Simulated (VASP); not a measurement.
A run of VASP 6.6.1 is set up as follows.

File INCAR:

```
PREC = Accurate
ENCUT = 520
EDIFF = 1E-6
ISMEAR = 0
SIGMA = 0.005
LREAL = False
LASPH = True
NELM = 200
ALGO = Normal
ISIF = 2
LWAVE = False
LCHARG = False
ISPIN = 2
MAGMOM = 1 0
LORBIT = 11
GGA = PE
NBANDS = 14
ISYM = 0
GGA_COMPAT = False
NELMDL = -8
```

File KPOINTS:

```
Automatic mesh
0
Gamma
  1 1 1
```

Contents of POSCAR:

```
HC
1.0
   15.0000000000      0.0000000000      0.0000000000
    0.0000000000     15.5000000000      0.0000000000
    0.0000000000      0.0000000000     16.0000000000
C H
1 1
Direct
    0.5019157793      0.4989846379      0.4645626801
    0.4980842207      0.5010153621      0.5354373199
```

Potentials or basis: VASP PAW PBE potentials, release 64 (C, H).

Run with:

```sh
$ cat potpaw_PBE.64/C/POTCAR potpaw_PBE.64/H/POTCAR > POTCAR
$ mpirun -np 1 vasp_gam > vasp.out
```

Question: Estimate the net moment.

Answer: 1.00 μB per cell.

Question: Predict the gap between the frontier levels.

Answer: 0.60 eV.

Question: Estimate the largest force.

Answer: 0.033 eV/Å.

Forces in eV/Å, atoms in the order of the input:
```
C    0.002 -0.002 -0.033
H   -0.002  0.002  0.033
```

The PBE single point behind this (2 atoms in its input) took 17 min (wall time) on one MPI rank of Intel Xeon (Emerald Rapids). The host was shared, so the time is rough.
